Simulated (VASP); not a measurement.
**ZnSe (gw): single point with PBEsol**

ZnSe (gw):

```
Zn Se
1.0
    -0.02434    2.82053    2.84487
     2.82053   -0.02434    2.84487
     2.79619    2.79619    0.00000
Zn Se
1 1
Direct
  0.99856 0.99856 0.00144
  0.25144 0.25144 0.24856
```

```
Program                : VASP 6.6.1
Task                   : single point
Functional             : PBEsol
Potentials or basis    : VASP PAW PBE potentials, release 64 (Zn, Se)
Cutoff                 : 500 eV
k mesh                 : 4 × 4 × 4
Occupations            : gaussian, width 0.01 eV
Spin                   : no spin polarisation
Dipole correction      : no
Further INCAR settings : ALGO = Normal; EDIFF = 1e-06; NBANDS = 16
```

The pressure is -0.2 GPa and the band gap on the k mesh is 1.11 eV, direct.

Stress tensor (GPa, compression positive):
```
-0.08  0.68  0.00
 0.68 -0.08  0.00
 0.00  0.00 -0.41
```

Levels at points of the mesh, in eV from the valence-band top:
```csv
k point,band 5,band 6,band 7,band 8,band 9,band 10,band 11,band 12,band 13,band 14
"(0.00, 0.00, 0.00)",-6.30,-6.30,-0.10,-0.09,0.00,1.11,5.54,5.65,5.75,9.68
"(0.50, 0.00, 0.00)",-6.28,-6.14,-5.41,-0.97,-0.86,2.43,6.21,6.32,8.35,10.75
"(0.50, 0.50, 0.00)",-6.25,-6.12,-4.93,-2.36,-2.17,2.73,3.37,10.53,11.12,11.15
"(0.00, 0.00, 0.50)",-6.28,-6.13,-5.38,-0.98,-0.98,2.31,6.15,6.18,8.33,10.78
"(0.50, 0.00, 0.50)",-6.25,-6.11,-4.88,-2.32,-2.31,2.73,3.26,10.56,11.07,11.22
```

Run time: 8.9 s on 1 thread of Intel(R) Xeon(R) 6975P-C (Granite Rapids) (shared host), peak memory 0.17 GiB.

Caveat: the k points lie up to 0.48 Å⁻¹ apart; the PAW data sets were made with another functional, which shifts forces and pressure a little.
